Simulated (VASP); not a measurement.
# Ge (Pnna) in VASP: single point with PBE

Aim: the single point of Ge with PBE.

Program: VASP 6.6.1. These are calculated values, not measurements. Logs are shortened: lines on timing, memory, paths and dates and some standing lists are left out, and cuts for length are marked.

## 1. The cell of the first run

It takes space group Pnna (No. 52, orthorhombic). Conventional cell: a = 7.807 Å, b = 6.462 Å, c = 3.268 Å, α = 90.00°, β = 90.00°, γ = 90.00°. Within 3.0 Å of Ge (site symmetry 1) lie 3 Ge at 2.30 to 2.31 Å.

The cell was generated, and may not be a known phase.

## 2. Single point, PBE

INCAR

```
  PREC = Accurate
  ENCUT = 520
  EDIFF = 1E-6
  ISMEAR = 0
  SIGMA = 0.1
  LREAL = False
  LASPH = True
  NELM = 80
  ALGO = Normal
  ISIF = 2
  LWAVE = False
  LCHARG = False
  GGA = PE
  NBANDS = 66
```

KPOINTS

```
Automatic mesh
0
Gamma
  2 4 6
```

POSCAR

```
Ge
1.0
    7.8070626400      0.0000000000      0.0000000000
    0.0000000000      6.4621903900      0.0000000000
    0.0000000000      0.0000000000      3.2676448900
Ge
8
Direct
    0.1200621800      0.9168261100      0.6253348000
    0.3799378200      0.4168261100      0.8746652000
    0.6200621800      0.9168261100      0.3746652000
    0.8799378200      0.4168261100      0.1253348000
    0.1200621800      0.5831738900      0.8746652000
    0.3799378200      0.0831738900      0.6253348000
    0.6200621800      0.5831738900      0.1253348000
    0.8799378200      0.0831738900      0.3746652000
```

Potentials or basis: VASP PAW PBE potentials, release 64 (Ge_d).

The run is started by

```sh
$ cat potpaw_PBE.64/Ge_d/POTCAR > POTCAR
$ mpirun -np 1 vasp_std > vasp.out
```

OUTCAR:

```text
PREC = Accurate
   ENCUT = 520
   EDIFF = 1E-6
   ISMEAR = 0
   LREAL = False
   LASPH = True
   NELM = 80
   ISIF = 2
   GGA = PE

 ion  position               nearest neighbor table
   1  0.120  0.917  0.625-   6 2.30   5 2.30   8 2.31
   2  0.380  0.417  0.875-   5 2.30   6 2.30   7 2.31
   3  0.620  0.917  0.375-   8 2.30   7 2.30   6 2.31
   4  0.880  0.417  0.125-   7 2.30   8 2.30   5 2.31
   5  0.120  0.583  0.875-   2 2.30   1 2.30   4 2.31
   6  0.380  0.083  0.625-   1 2.30   2 2.30   3 2.31
   7  0.620  0.583  0.125-   4 2.30   3 2.30   2 2.31
   8  0.880  0.083  0.375-   3 2.30   4 2.30   1 2.31

  LATTYP: Found a simple orthorhombic cell.
 ALAT       =     3.2676448900
 B/A-ratio  =     1.9776293347
 C/A-ratio  =     2.3892016736

  Lattice vectors:

 A1 = (   0.0000000000,   0.0000000000,  -3.2676448900)
 A2 = (   0.0000000000,   6.4621903900,   0.0000000000)
 A3 = (   7.8070626400,   0.0000000000,   0.0000000000)

Analysis of symmetry for initial positions (statically):
=====================================================================
 Subroutine PRICEL returns:
 Original cell was already a primitive cell.

 Routine SETGRP: Setting up the symmetry group for a
 simple orthorhombic supercell.

 Subroutine GETGRP returns: Found  8 space group operations
 (whereof  2 operations were pure point group operations)
 out of a pool of  8 trial point group operations.

The static configuration has the point symmetry S_2 .
 The point group associated with its full space group is D_2h.

Analysis of symmetry for dynamics (positions and initial velocities):
=====================================================================
 Subroutine PRICEL returns:
 Original cell was already a primitive cell.

 Routine SETGRP: Setting up the symmetry group for a
 simple orthorhombic supercell.

 Subroutine GETGRP returns: Found  8 space group operations
 (whereof  2 operations were pure point group operations)
 out of a pool of  8 trial point group operations.

The dynamic configuration has the point symmetry S_2 .
 The point group associated with its full space group is D_2h.

 Subroutine INISYM returns: Found  8 space group operations
[... 108 lines left out ...]
   EDIFF  = 0.1E-05   stopping-criterion for ELM
   LREAL  =      F    real-space projection
   EDIFFG = 0.1E-04   stopping-criterion for IOM
   NSW    =      0    number of steps for IOM
   IBRION =     -1    ionic relax: 0-MD 1-quasi-New 2-CG
   NFREE  =      0    steps in history (QN), initial steepest desc. (CG)
   ISIF   =      2    stress and relaxation
   ISYM   =      2    0-nonsym 1-usesym 2-fastsym
   POTIM  = 0.5000    time-step for ionic-motion
   TEBEG  =    0.0;   TEEND  =   0.0 temperature during run
   PSTRESS=    0.0 pullay stress
   NELECT =     112.0000    total number of electrons
   NUPDOWN=      -1.0000    fix difference up-down
   EMIN   =  10.00;   EMAX   =-10.00  energy-range for DOS
   EFERMI =   0.00;   METHOD = LEGACY
   ISMEAR =     0;   SIGMA  =   0.10  broadening in eV -4-tet -1-fermi 0-gaus
   EFERMI_NEDOS =   21; number of points for ismear=-14 and -15
   IALGO  =     38    algorithm
   IMIX   =      4    mixing-type and parameters
     AMIX     =   0.40;   BMIX     =  1.00
     AMIX_MAG =   1.60;   BMIX_MAG =  1.00
  volume/ion in A,a.u.               =      20.61       139.06
  Fermi-wavevector in a.u.,A,eV,Ry     =   1.439174  2.719645 28.180698  2.071223
  Thomas-Fermi vector in A             =   2.558059
   LORBIT       =      0    0 simple, 1 ext, 2 COOP (PROOUT), +10 PAW based schemes
   GGA     = PE    functional components
   LHFCALC =     F    Hartree Fock is set to
   AEXX    =    0.0000 exact exchange contribution
   IVDW    =     0    specifies the selected vdW correction
   LEPSILON=     F    determine dielectric tensor
   LRPA    =     F    only Hartree local field effects (RPA)
 non-spin polarized calculation
 Gauss-broadening in eV      SIGMA  =   0.10
  energy-cutoff  :      520.00
  volume of cell :      164.86
 maximum number of plane-waves:      4472
 NGX is ok and might be reduce to    60

 number of electron     111.9999796 magnetization

 Free energy of the ion-electron system (eV)
  ---------------------------------------------------
  ext. energy  EPLUGINS =         0.00000000
  ---------------------------------------------------
  free energy    TOTEN  =       -30.92575854 eV

  energy without entropy =      -30.90967869  energy(sigma->0) =      -30.91771862

 E-fermi :   6.1015     XC(G=0): -10.5218

 val. band max:        6.0489204664   @ k =   0.0000   0.5000   0.3333
 cond. band min:       6.1157807592   @ k =   0.0000   0.5000   0.0000
 fundamental gap:      0.0668602927
 Fermi energy:         6.1015258571

 k-point     1 :       0.0000    0.0000    0.0000
  band No.  band energies     occupation
      1     -19.3800      2.00000
      2     -19.3418      2.00000
      3     -19.3255      2.00000
      4     -19.3250      2.00000
      5     -19.2798      2.00000
      6     -19.2589      2.00000
[... 1645 lines left out ...]
     65      10.8343      0.00000
     66      10.8629      0.00000

------------------------ aborting loop because EDIFF is reached ----------------------------------------

  FORCE on cell =-STRESS in cart. coord.  units (eV):
  Direction    XX          YY          ZZ          XY          YZ          ZX
  --------------------------------------------------------------------------------------
  -------------------------------------------------------------------------------------
  Total       20.4158407     16.0735332      4.9398831      0.0000000      0.0000000      0.0000000
  in kB      198.4154946    156.2138975     48.0092574      0.0000000      0.0000000      0.0000000
  external PRESSURE =     134.2128832 kB  Pullay stress =       0.0000000 kB

 VOLUME and BASIS-vectors are now :
 -----------------------------------------------------------------------------
  energy-cutoff  :      520.00
  volume of cell :      164.86
      direct lattice vectors                 reciprocal lattice vectors
     7.807062640  0.000000000  0.000000000     0.128089148  0.000000000  0.000000000
     0.000000000  6.462190390  0.000000000     0.000000000  0.154746292  0.000000000
     0.000000000  0.000000000  3.267644890     0.000000000  0.000000000  0.306030806

 POSITION                                       TOTAL-FORCE (eV/Angst)
 -----------------------------------------------------------------------------------
      0.93733      5.92470      2.04337        -0.305952     -0.084122      0.029355
      2.96620      2.69361      2.85810         0.305952     -0.084122     -0.029355
      4.84086      5.92470      1.22427        -0.305952     -0.084122     -0.029355
      6.86973      2.69361      0.40955         0.305952     -0.084122      0.029355
      0.93733      3.76858      2.85810        -0.305952      0.084122     -0.029355
      2.96620      0.53749      2.04337         0.305952      0.084122      0.029355
      4.84086      3.76858      0.40955        -0.305952      0.084122      0.029355
      6.86973      0.53749      1.22427         0.305952      0.084122     -0.029355
 -----------------------------------------------------------------------------------
    total drift:                                0.000000      0.000000     -0.000000

  FREE ENERGIE OF THE ION-ELECTRON SYSTEM (eV)
  ---------------------------------------------------
  free  energy   TOTEN  =       -30.9257585441 eV

  energy  without entropy=      -30.9096786897  energy(sigma->0) =      -30.91771862
```

OSZICAR:

```text
N       E                     dE             d eps       ncg     rms          rms(c)
DAV:   1     0.140197521011E+04    0.14020E+04   -0.50652E+04  3706   0.484E+03
DAV:   2     0.250141660660E+03   -0.11518E+04   -0.11164E+04  3168   0.115E+03
DAV:   3    -0.408300327338E+01   -0.25422E+03   -0.24571E+03  3250   0.276E+02
DAV:   4    -0.303024235483E+02   -0.26219E+02   -0.25267E+02  3674   0.937E+01
DAV:   5    -0.313025623055E+02   -0.10001E+01   -0.98999E+00  3542   0.198E+01    0.678E+00
DAV:   6    -0.310608868132E+02    0.24168E+00   -0.31996E-01  4426   0.424E+00    0.384E+00
DAV:   7    -0.309170571326E+02    0.14383E+00   -0.22141E-01  4286   0.403E+00    0.242E-01
DAV:   8    -0.309254051029E+02   -0.83480E-02   -0.80265E-02  3540   0.245E+00    0.206E-01
DAV:   9    -0.309255153771E+02   -0.11027E-03   -0.22551E-03  4044   0.451E-01    0.108E-01
DAV:  10    -0.309257442931E+02   -0.22892E-03   -0.46957E-04  3476   0.117E-01    0.254E-02
DAV:  11    -0.309257533917E+02   -0.90986E-05   -0.55470E-05  3772   0.803E-02    0.157E-02
DAV:  12    -0.309257581294E+02   -0.47377E-05   -0.12317E-05  3524   0.286E-02    0.256E-03
DAV:  13    -0.309257585441E+02   -0.41462E-06   -0.11199E-06  2060   0.891E-03
   1 F= -.30925759E+02 E0= -.30917719E+02  d E =-.160799E-01
```

stdout:

```text
POSCAR found type information on POSCAR Ge
 POSCAR found :  1 types and       8 ions
 scaLAPACK will be used
 LDA part: xc-table for (Slater+PW92), standard interpolation
 POSCAR, INCAR and KPOINTS ok, starting setup
 FFT: planning ... GRIDC
 FFT: planning ... GRID_SOFT
 FFT: planning ... GRID
 WAVECAR not read
 entering main loop
```

It took 3.1 min on 1 thread of Intel Xeon (Emerald Rapids), shared host; peak memory 0.34 GiB.

Results:

* Free energy: -30.9258 eV
* Pressure: 13.4 GPa
* Largest force: 0.319 eV/Å
* Band gap on the k mesh: zero (bands 56 and 57 overlap by 3.23 eV)

Forces on the atoms (eV/Å):
```
Ge  -0.306 -0.084  0.029
Ge   0.306 -0.084 -0.029
Ge  -0.306 -0.084 -0.029
Ge   0.306 -0.084  0.029
Ge  -0.306  0.084 -0.029
Ge   0.306  0.084  0.029
Ge  -0.306  0.084  0.029
Ge   0.306  0.084 -0.029
```

Levels at points of the mesh, in eV from the Fermi level:
| k point | band 54 | band 55 | band 56 | band 57 | band 58 | band 59 |
| --- | --- | --- | --- | --- | --- | --- |
| (0.00, 0.00, 0.00) | -0.75 | 1.45 | 1.47 | 2.16 | 2.32 | 2.49 |
| (0.50, 0.00, 0.00) | 1.59 | 1.92 | 1.92 | 1.94 | 1.94 | 2.52 |
| (0.00, 0.50, 0.00) | -0.15 | 0.01 | 0.01 | 1.81 | 1.81 | 2.07 |
| (0.50, 0.50, 0.00) | 1.40 | 1.40 | 1.40 | 2.04 | 2.04 | 2.04 |
| (0.00, 0.00, 0.50) | -3.32 | -2.47 | -2.47 | -0.63 | -0.63 | 0.19 |
| (0.50, 0.00, 0.50) | -3.28 | -3.07 | -3.07 | 0.18 | 0.18 | 0.36 |
| (0.00, 0.50, 0.50) | -2.48 | -1.61 | -1.61 | -0.97 | -0.97 | 0.56 |
| (0.50, 0.50, 0.50) | -3.25 | -2.52 | -2.52 | -0.77 | -0.77 | 0.56 |

Caveat: the k points lie up to 0.40 Å⁻¹ apart, too coarse for converged energies and pressures of a metal.

The gap in the log of VASP goes by the Fermi energy; the results here count the filled bands.